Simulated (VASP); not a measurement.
# C (R-3m) in VASP: a series of runs, part 2 of 2

VASP 6.6.1. Earlier steps stand in the parts before.

## Step 4: Single point, PBEsol

This run uses another cell than the first one, of 9.00 Å³/atom.

Input file INCAR:

```
SYSTEM = C
PREC = Accurate ; ENCUT = 600
EDIFF = 1E-6 ; ISMEAR = -1
SIGMA = 0.15 ; LREAL = .FALSE.
LASPH = .TRUE. ; NELM = 120
ALGO = Normal ; ISIF = 2
LWAVE = .FALSE. ; LCHARG = .FALSE.
GGA = PS ; NBANDS = 11
GGA_COMPAT = .FALSE.
```

Input file KPOINTS:

```
regular mesh
0
G
  14 14 14
  0 0 0
```

Input file POSCAR:

```
C
1.0
    1.2401884938      0.7160232882      3.3801518781
   -1.2401884938      0.7160232882      3.3801518781
    0.0000000000     -1.4320455666      3.3801518781
C
2
Direct
    0.8360000000      0.8360000000      0.8360000000
    0.1640000000      0.1640000000      0.1640000000
```

Potentials or basis: VASP PAW PBE potentials, release 64 (C).

Launch:

```console
cat potpaw_PBE.64/C/POTCAR > POTCAR
mpirun -np 1 vasp_std > vasp.out
```

OUTCAR:

```text
SYSTEM = C
   PREC = Accurate
   ENCUT = 600
   EDIFF = 1E-6
   ISMEAR = -1
   LREAL = .FALSE.
   LASPH = .TRUE.
   NELM = 120
   ISIF = 2
   GGA = PS

 ion  position               nearest neighbor table
   1  0.836  0.836  0.836-   2 1.43   2 1.43   2 1.43
   2  0.164  0.164  0.164-   1 1.43   1 1.43   1 1.43

  LATTYP: Found a trigonal (rhomboedric) cell.
 ALAT       =     3.6709921777
 COS(alpha) =     0.7717354483

  Lattice vectors:

 A1 = (   1.2401884938,   0.7160232882,   3.3801518781)
[... 522 lines left out ...]
------------------------ aborting loop because EDIFF is reached ----------------------------------------

  FORCE on cell =-STRESS in cart. coord.  units (eV):
  Direction    XX          YY          ZZ          XY          YZ          ZX
  --------------------------------------------------------------------------------------
  -------------------------------------------------------------------------------------
  Total       -1.1332674     -1.1332667      0.0383605      0.0000000      0.0000000      0.0000000
  in kB     -100.8186495   -100.8185906      3.4126538      0.0000000      0.0000003      0.0000000
  external PRESSURE =     -66.0748621 kB  Pullay stress =       0.0000000 kB

 VOLUME and BASIS-vectors are now :
 -----------------------------------------------------------------------------
  energy-cutoff  :      600.00
  volume of cell :       18.01
      direct lattice vectors                 reciprocal lattice vectors
     1.240188494  0.716023288  3.380151878     0.403164521  0.232767213  0.098614875
    -1.240188494  0.716023288  3.380151878    -0.403164521  0.232767213  0.098614875
     0.000000000 -1.432045567  3.380151878     0.000000000 -0.465534425  0.098614945

 POSITION                                       TOTAL-FORCE (eV/Angst)
 -----------------------------------------------------------------------------------
      0.00000      0.00000      8.47742         0.000000     -0.000000     -0.882228
      0.00000      0.00000      1.66303         0.000000      0.000000      0.882228
 -----------------------------------------------------------------------------------
    total drift:                                0.000000     -0.000000      0.000000

  FREE ENERGIE OF THE ION-ELECTRON SYSTEM (eV)
  ---------------------------------------------------
  free  energy   TOTEN  =       -19.2596069762 eV

  energy  without entropy=      -19.2574954451  energy(sigma->0) =      -19.25855121
```

OSZICAR:

```text
N       E                     dE             d eps       ncg     rms          rms(c)
DAV:   1     0.798256308765E+01    0.79826E+01   -0.48543E+03  6480   0.742E+02
DAV:   2    -0.196342426213E+02   -0.27617E+02   -0.26168E+02  8410   0.138E+02
DAV:   3    -0.203475647191E+02   -0.71332E+00   -0.71172E+00  7958   0.187E+01
DAV:   4    -0.203503256165E+02   -0.27609E-02   -0.27606E-02  7366   0.142E+00
DAV:   5    -0.203503365665E+02   -0.10950E-04   -0.10950E-04  8014   0.832E-02    0.616E+00
DAV:   6    -0.195216850059E+02    0.82865E+00   -0.70440E-01  7359   0.481E+00    0.355E+00
DAV:   7    -0.192579776562E+02    0.26371E+00   -0.77922E-01  7598   0.511E+00    0.911E-01
DAV:   8    -0.192597734915E+02   -0.17958E-02   -0.18163E-02  7078   0.861E-01    0.115E-01
DAV:   9    -0.192595588034E+02    0.21469E-03   -0.52514E-04  7718   0.142E-01    0.528E-02
DAV:  10    -0.192596073254E+02   -0.48522E-04   -0.99461E-05  7245   0.669E-02    0.242E-02
DAV:  11    -0.192596069762E+02    0.34922E-06   -0.45548E-06  7704   0.121E-02
   1 F= -.19259607E+02 E0= -.19258551E+02  d E =-.211153E-02
```

Wall time 2.4 min (1 thread of Intel Xeon Platinum 8259CL at 2.50GHz (Skylake/Cascade Lake), shared host); peak memory 0.2 GiB.

Results:

| Property | Result |
| --- | --- |
| Free energy | -19.2596 eV |
| Pressure | -6.6 GPa |
| Largest force | 0.882 eV/Å |

Forces on the atoms (eV/Å):
```
C    0.000  0.000 -0.882
C    0.000  0.000  0.882
```

Stress tensor (GPa, compression positive):
```
-10.08   0.00   0.00
  0.00 -10.08   0.00
  0.00   0.00   0.34
```

Caveat: the stress differs along the axes, from -10 to 0 GPa; this functional lacks dispersion, which binds layers or chains, so the pressure and a relaxed spacing across them are unreliable; the PAW data sets were made with another functional, which shifts forces and pressure a little.

## Step 5: The runs side by side

| cell | pressure (GPa) | largest force (eV/Å) |
| --- | --- | --- |
| a = 3.561 Å, angles 39.5°, 2 atoms | 21.2 | 0.83 |
| a = 3.598 Å, angles 39.5°, 2 atoms | 10.6 | 0.85 |
| a = 3.671 Å, angles 39.5°, 2 atoms | -6.6 | 0.88 |

Alike in all rows: task single point; level PBEsol; potentials or basis VASP PAW PBE potentials, release 64 (C); no spin polarisation; k mesh 14 × 14 × 14; cutoff (eV) 600; smearing fermi-dirac 0.15 eV.

Caveats: this functional lacks dispersion, which binds layers or chains, so the pressure and a relaxed spacing across them are unreliable; the PAW data sets were made with another functional, which shifts forces and pressure a little; the stress differs along the axes, from 1 to 31 GPa (at least some runs); the stress differs along the axes, from 1 to 16 GPa (at least some runs); the stress differs along the axes, from -10 to 0 GPa (at least some runs).

Absolute energies hang on the potentials; compare differences alone.
